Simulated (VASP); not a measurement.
# Nb (Fm-3m) in VASP: single point with RPBE

Aim: the single point of Nb with RPBE.

Everything below comes from runs of VASP 6.6.1. Logs are shortened: lines on timing, memory, paths and dates and some standing lists are left out, and cuts for length are marked.

### Step 1. The cell of the first run

The structure is cubic, space group Fm-3m (No. 225). The conventional cell has a = 4.245 Å, b = 4.245 Å, c = 4.245 Å, α = 90.00°, β = 90.00°, γ = 90.00°. Within 4.0 Å of Nb (site symmetry m-3m) lie 12 Nb at 3.00 Å.

This isn't the form of Nb at room conditions, which is bcc.

### Step 2. Single point, RPBE

The input, INCAR:

```
  PREC = Accurate
  ENCUT = 500
  EDIFF = 1E-6
  ISMEAR = -1
  SIGMA = 0.1
  LREAL = False
  LASPH = True
  NELM = 120
  ALGO = Normal
  ISIF = 2
  LWAVE = False
  LCHARG = True
  GGA = RP
  LELF = True
  LVHAR = True
  NBANDS = 12
  GGA_COMPAT = False
```

The input, KPOINTS:

```
regular mesh
0
Gamma
  13 13 13
```

The input, POSCAR:

```
Nb
1.0
    0.0000000000      2.1224182117      2.1224182117
    2.1224182117      0.0000000000      2.1224182117
    2.1224182117      2.1224182117      0.0000000000
Nb
1
Direct
    0.0000000000      0.0000000000      0.0000000000
```

Potentials or basis: VASP PAW PBE potentials, release 64 (Nb_sv).

On the command line:

```console
> cat potpaw_PBE.64/Nb_sv/POTCAR > POTCAR
> mpirun -np 1 vasp_std > vasp.out
```

OUTCAR:

```text
PREC = Accurate
   ENCUT = 500
   EDIFF = 1E-6
   ISMEAR = -1
   LREAL = False
   LASPH = True
   NELM = 120
   ISIF = 2
   GGA = RP

 ion  position               nearest neighbor table
   1  0.000  0.000  0.000-

  LATTYP: Found a face centered cubic cell.
 ALAT       =     4.2448364234

  Lattice vectors:

 A1 = (   0.0000000000,   2.1224182117,   2.1224182117)
 A2 = (   2.1224182117,   0.0000000000,   2.1224182117)
 A3 = (   2.1224182117,   2.1224182117,   0.0000000000)

Analysis of symmetry for initial positions (statically):
=====================================================================
 Subroutine PRICEL returns:
 Original cell was already a primitive cell.

 Routine SETGRP: Setting up the symmetry group for a
 face centered cubic supercell.

 Subroutine GETGRP returns: Found 48 space group operations
 (whereof 48 operations were pure point group operations)
 out of a pool of 48 trial point group operations.

The static configuration has the point symmetry O_h .

Analysis of symmetry for dynamics (positions and initial velocities):
=====================================================================
 Subroutine PRICEL returns:
 Original cell was already a primitive cell.

 Routine SETGRP: Setting up the symmetry group for a
 face centered cubic supercell.

 Subroutine GETGRP returns: Found 48 space group operations
 (whereof 48 operations were pure point group operations)
 out of a pool of 48 trial point group operations.

The dynamic configuration has the point symmetry O_h .

 Subroutine INISYM returns: Found 48 space group operations
 (whereof 48 operations are pure point group operations),
 and found     1 'primitive' translations

----------------------------------------------------------------------------------------

                                     Primitive cell

  volume of cell :      19.1215

  direct lattice vectors                    reciprocal lattice vectors
     0.000000000  2.122418212  2.122418212    -0.235580338  0.235580338  0.235580338
     2.122418212  0.000000000  2.122418212     0.235580338 -0.235580338  0.235580338
     2.122418212  2.122418212  0.000000000     0.235580338  0.235580338 -0.235580338

  length of vectors
     3.001552620  3.001552620  3.001552620     0.408037115  0.408037115  0.408037115

  position of ions in fractional coordinates (direct lattice)
     0.000000000  0.000000000  0.000000000

  ion indices of the primitive-cell ions
   primitive index   ion index
                 1           1

----------------------------------------------------------------------------------------

 KPOINTS: regular mesh

Automatic generation of k-mesh.
 Grid dimensions read from file:
 generate k-points for:   13   13   13

 Generating k-lattice:

  Cartesian coordinates                     Fractional coordinates (reciprocal lattice)
    -0.018121564  0.018121564  0.018121564     0.076923077  0.000000000  0.000000000
     0.018121564 -0.018121564  0.018121564     0.000000000  0.076923077  0.000000000
     0.018121564  0.018121564 -0.018121564     0.000000000  0.000000000  0.076923077

  Length of vectors
     0.031387470  0.031387470  0.031387470

  Shift w.r.t. Gamma in fractional coordinates (k-lattice)
     0.000000000  0.000000000  0.000000000

 Subroutine IBZKPT returns following result:
 ===========================================

 Found     84 irreducible k-points:

 Following reciprocal coordinates:
            Coordinates               Weight
  0.000000  0.000000  0.000000      1.000000
  0.076923  0.000000  0.000000      8.000000
  0.153846  0.000000  0.000000      8.000000
  0.230769  0.000000  0.000000      8.000000
  0.307692  0.000000  0.000000      8.000000
  0.384615  0.000000  0.000000      8.000000
[... 16 lines left out ...]
  0.384615  0.153846  0.000000     24.000000
  0.461538  0.153846  0.000000     24.000000
 [... further k-points ...]
   k-points           NKPTS =     84   k-points in BZ     NKDIM =     84   number of bands    NBANDS=     12
   number of dos      NEDOS =    301   number of ions     NIONS =      1
   total plane-waves  NPLWV =  13824
   dimension x,y,z NGX =    24 NGY =   24 NGZ =   24
   dimension x,y,z NGXF=    48 NGYF=   48 NGZF=   48
   ions per type =               1
   NGX,Y,Z   is equivalent  to a cutoff of  13.29, 13.29, 13.29 a.u.
   NGXF,Y,Z  is equivalent  to a cutoff of  26.59, 26.59, 26.59 a.u.
 SYSTEM =  unknown system
   PREC   = accura    normal or accurate (medium, high low for compatibility)
   ISTART =      0    job   : 0-new  1-cont  2-samecut
   ICHARG =      2    charge: 1-file 2-atom 10-const
   ISPIN  =      1    spin polarized calculation?
   LNONCOLLINEAR =      F non collinear calculations
   LSORBIT =      F    spin-orbit coupling
   LASPH  =      T    aspherical Exc in radial PAW
   ENCUT  =  500.0 eV  36.75 Ry    6.06 a.u.   5.47  5.47  5.47*2*pi/ulx,y,z
   NELM   =    120;   NELMIN=  2; NELMDL= -5     # of ELM steps
   EDIFF  = 0.1E-05   stopping-criterion for ELM
   LREAL  =      F    real-space projection
   EDIFFG = 0.1E-04   stopping-criterion for IOM
   NSW    =      0    number of steps for IOM
   IBRION =     -1    ionic relax: 0-MD 1-quasi-New 2-CG
   NFREE  =      0    steps in history (QN), initial steepest desc. (CG)
   ISIF   =      2    stress and relaxation
   ISYM   =      2    0-nonsym 1-usesym 2-fastsym
   POTIM  = 0.5000    time-step for ionic-motion
   TEBEG  =    0.0;   TEEND  =   0.0 temperature during run
   PSTRESS=    0.0 pullay stress
   NELECT =      13.0000    total number of electrons
   NUPDOWN=      -1.0000    fix difference up-down
   EMIN   =  10.00;   EMAX   =-10.00  energy-range for DOS
   EFERMI =   0.00;   METHOD = LEGACY
   ISMEAR =    -1;   SIGMA  =   0.10  broadening in eV -4-tet -1-fermi 0-gaus
   EFERMI_NEDOS =   21; number of points for ismear=-14 and -15
   IALGO  =     38    algorithm
   IMIX   =      4    mixing-type and parameters
     AMIX     =   0.40;   BMIX     =  1.00
     AMIX_MAG =   1.60;   BMIX_MAG =  1.00
  volume/ion in A,a.u.               =      19.12       129.04
  Fermi-wavevector in a.u.,A,eV,Ry     =   1.439511  2.720281 28.193882  2.072192
  Thomas-Fermi vector in A             =   2.558358
   LORBIT       =      0    0 simple, 1 ext, 2 COOP (PROOUT), +10 PAW based schemes
   GGA     = RP    functional components
   LHFCALC =     F    Hartree Fock is set to
   AEXX    =    0.0000 exact exchange contribution
   IVDW    =     0    specifies the selected vdW correction
   LEPSILON=     F    determine dielectric tensor
   LRPA    =     F    only Hartree local field effects (RPA)
 non-spin polarized calculation
  energy-cutoff  :      500.00
  volume of cell :       19.12
 maximum number of plane-waves:       531
 NGX is ok and might be reduce to    24

 number of electron      13.0000000 magnetization

 Free energy of the ion-electron system (eV)
  ---------------------------------------------------
  ext. energy  EPLUGINS =         0.00000000
  ---------------------------------------------------
  free energy    TOTEN  =        -9.41415419 eV

  energy without entropy =       -9.36323176  energy(sigma->0) =       -9.38869298

 E-fermi :  10.7810     XC(G=0): -12.1292

 val. band max:       10.7796200069   @ k =   0.3846   0.2308   0.0000
 cond. band min:      10.7934786480   @ k =   0.4615   0.3077   0.0769
 fundamental gap:      0.0138586411
 Fermi energy:        10.7809806285

 k-point     1 :       0.0000    0.0000    0.0000
  band No.  band energies     occupation
      1     -44.0536      2.00000
      2     -19.4760      2.00000
      3     -19.4760      2.00000
      4     -19.4760      2.00000
      5       4.6160      2.00000
      6      10.9044      0.45084
      7      10.9044      0.45084
      8      10.9044      0.45084
      9      13.4355      0.00000
     10      13.4355      0.00000
     11      22.5618      0.00000
     12      27.2834      0.00000

 k-point     2 :       0.0769    0.0000    0.0000
  band No.  band energies     occupation
      1     -44.0435      2.00000
      2     -19.5438      2.00000
      3     -19.4845      2.00000
      4     -19.4845      2.00000
      5       4.8309      2.00000
      6      10.7401      1.20148
      7      11.0018      0.19807
      8      11.0018      0.19807
      9      13.3515      0.00000
     10      13.3515      0.00000
     11      22.9889      0.00000
     12      26.3971      0.00000

 k-point     3 :       0.1538    0.0000    0.0000
  band No.  band energies     occupation
      1     -44.0156      2.00000
      2     -19.7288      2.00000
      3     -19.5077      2.00000
      4     -19.5077      2.00000
      5       5.4232      2.00000
      6      10.3743      1.96633
      7      11.2137      0.02606
      8      11.2137      0.02606
      9      13.2243      0.00000
     10      13.2243      0.00000
     11      23.9365      0.00000
     12      25.0725      0.00000
[... 286 lines left out ...]
 k-point    23 :       0.3846    0.1538    0.0000
  band No.  band energies     occupation
      1     -43.8987      2.00000
      2     -20.3040      2.00000
      3     -19.6921      2.00000
      4     -19.6703      2.00000
      5       7.5067      2.00000
      6       9.5827      1.99999
      7      10.5505      1.81859
      8      11.7606      0.00011
      9      14.4942      0.00000
     10      15.0260      0.00000
     11      22.7841      0.00000
     12      25.2253      0.00000

 k-point    24 :       0.4615    0.1538    0.0000
  band No.  band energies     occupation
      1     -43.8710      2.00000
      2     -20.4500      2.00000
      3     -19.7461      2.00000
      4     -19.6793      2.00000
      5       7.6418      2.00000
      6       9.8057      1.99988
      7      10.7494      1.15652
      8      11.5343      0.00107
      9      15.4006      0.00000
     10      15.8128      0.00000
     11      21.3253      0.00000
     12      24.1826      0.00000

 [... further k-points ...]

------------------------ aborting loop because EDIFF is reached ----------------------------------------

  FORCE on cell =-STRESS in cart. coord.  units (eV):
  Direction    XX          YY          ZZ          XY          YZ          ZX
  --------------------------------------------------------------------------------------
  -------------------------------------------------------------------------------------
  Total       -0.0409120     -0.0409120     -0.0409120     -0.0000000      0.0000000      0.0000000
  in kB       -3.4279774     -3.4279774     -3.4279774     -0.0000000      0.0000000      0.0000000
  external PRESSURE =      -3.4279774 kB  Pullay stress =       0.0000000 kB

 VOLUME and BASIS-vectors are now :
 -----------------------------------------------------------------------------
  energy-cutoff  :      500.00
  volume of cell :       19.12
      direct lattice vectors                 reciprocal lattice vectors
     0.000000000  2.122418212  2.122418212    -0.235580338  0.235580338  0.235580338
     2.122418212  0.000000000  2.122418212     0.235580338 -0.235580338  0.235580338
     2.122418212  2.122418212  0.000000000     0.235580338  0.235580338 -0.235580338

 POSITION                                       TOTAL-FORCE (eV/Angst)
 -----------------------------------------------------------------------------------
      0.00000      0.00000      0.00000         0.000000      0.000000      0.000000
 -----------------------------------------------------------------------------------
    total drift:                                0.000000      0.000000     -0.000000

  FREE ENERGIE OF THE ION-ELECTRON SYSTEM (eV)
  ---------------------------------------------------
  free  energy   TOTEN  =        -9.4141541931 eV

  energy  without entropy=       -9.3632317598  energy(sigma->0) =       -9.38869298
```

It took 15 s on 1 thread of Intel Xeon 8481C, shared host; peak memory 0.15 GiB.

Results:

| Property | Result |
| --- | --- |
| Free energy | -9.4142 eV |
| Pressure | -0.3 GPa |
| Band gap on the k mesh | zero (an odd number of electrons rules out a gap without spin polarisation) |

Levels at points of the mesh, in eV from the Fermi level:
```csv
k point,band 3,band 4,band 5,band 6,band 7,band 8,band 9,band 10
"(0.00, 0.00, 0.00)",-30.26,-30.26,-6.16,0.12,0.12,0.12,2.65,2.65
```

Caveat: the PAW data sets were made with another functional, which shifts forces and pressure a little.
